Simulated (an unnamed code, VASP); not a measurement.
AlGa2As3: VASP beside the unnamed code

The input INCAR:

```
PREC = Accurate ; ENCUT = 520
EDIFF = 1E-6 ; ISMEAR = -1
SIGMA = 0.02 ; LREAL = False
LASPH = True ; NELM = 150
ALGO = Normal ; ISIF = 2
LWAVE = False ; LCHARG = False
MAGMOM = 0 0 0 0 0 0 0 0 0 0 0 0 0 0 0 0 0 0 ; LORBIT = 11
LSORBIT = True ; GGA_COMPAT = False
LORBMOM = True ; GGA = PE
NBANDS = 60 ; KPAR = 4
```

The input KPOINTS:

```
Automatic mesh
0
Gamma
  10 10 10
```

Contents of POSCAR:

```
AlGa2As3
1.0
   -2.0057689238      2.0057689238      8.5008281021
    2.0057689238     -2.0057689238      8.5008281021
    2.0057689238      2.0057689238     -8.5008281021
Al As Ga
1 3 2
Direct
    0.0000000000      0.0000000000      0.0000000000
    0.4168253098      0.9168253098      0.5000000000
    0.7500000000      0.2500000000      0.5000000000
    0.0831746902      0.5831746902      0.5000000000
    0.3332318861      0.3332318861      0.0000000000
    0.6667681139      0.6667681139      0.0000000000
```

Input for the unnamed code:

```yaml
crystal:
  lattice:
    - [-2.0057689238, 2.0057689238, 8.5008281021]
    - [2.0057689238, -2.0057689238, 8.5008281021]
    - [2.0057689238, 2.0057689238, -8.5008281021]
  atoms:
    - { symbol: Al, position: [0.0, 0.0, 0.0] }
    - { symbol: As, position: [0.4168253098, 0.9168253098, 0.5] }
    - { symbol: Ga, position: [0.3332318861, 0.3332318861, 0.0] }
    - { symbol: As, position: [0.75, 0.25, 0.5] }
    - { symbol: Ga, position: [0.6667681139, 0.6667681139, 0.0] }
    - { symbol: As, position: [0.0831746902, 0.5831746902, 0.5] }
kpoints:
  mp_grid: { grid: [10, 10, 10] }
  band_path:
    path:
      - [0.0, 0.0, 0.0]
      - [0.0, 0.0, 0.5]
      - [0.25, 0.25, 0.25]
      - [0.0, 0.5, 0.0]
      - [0.5, 0.5, -0.5]
      - [0.2639180803, 0.7360819197, -0.2639180803]
      - [-0.2639180803, 0.2639180803, 0.2639180803]
      - [-0.0278361605, 0.0278361605, 0.5]
      - [0.5, 0.5, -0.0278361605]
    npoints: 1
hamiltonian:
  xc: pbe
scf:
  occupations: { method: fermi_dirac, width: 0.02 }
  n_extra_bands: 10
magnetization:
  noncollinear: true
  spin_orbit: true
output:
  forces: true
  stress: true
  eigenvalues: true
  write_density: true
  write_potential: true
  elf: true
  volumetric_format: npy
```

Alike in both runs: task single point; functional PBE; k mesh 10 × 10 × 10; occupations fermi-dirac, width 0.02 eV; non-collinear spin, spin-orbit coupling.

```csv
,VASP,unnamed code
version,VASP 6.6.1,unnamed code
potentials or method,"VASP PAW PBE potentials, release 64 (Al, As, Ga_d)","plane waves, PAW"
plane-wave cutoff (eV),520,420
valence electrons in the cell,44,74
```

The unnamed code gave:

* pressure (GPa): 2.5
* rms of the force components (eV/Å): 0.018

Task: Which values does VASP return?

Result: Pressure (GPa): 2.7; rms of the force components (eV/Å): 0.019.

VASP's potentials hold 44 valence electrons a cell and the unnamed code's 74, so a difference there can come from the potentials and not from the codes.

Cost of the runs:

|  | VASP | unnamed code |
| --- | --- | --- |
| wall time | not given | 157 s |
| run on | 4 cores (one MPI rank each) | 4 threads |
| processor | Intel Xeon Platinum 8488C (Sapphire Rapids) | AMD EPYC 7R43 (Zen 3) |
| launch command | `mpirun -np 4 vasp_ncl > vasp.out` | `dft run input.yaml --threads 4 --pin off --max-ram 6451MiB --backend cpu --events-out ev --progress --plain --runs-dir out` |

Each time is that of a single run on a host shared with other jobs, which can slow it. A time includes anything else that the run computed. The unnamed code was a development build.
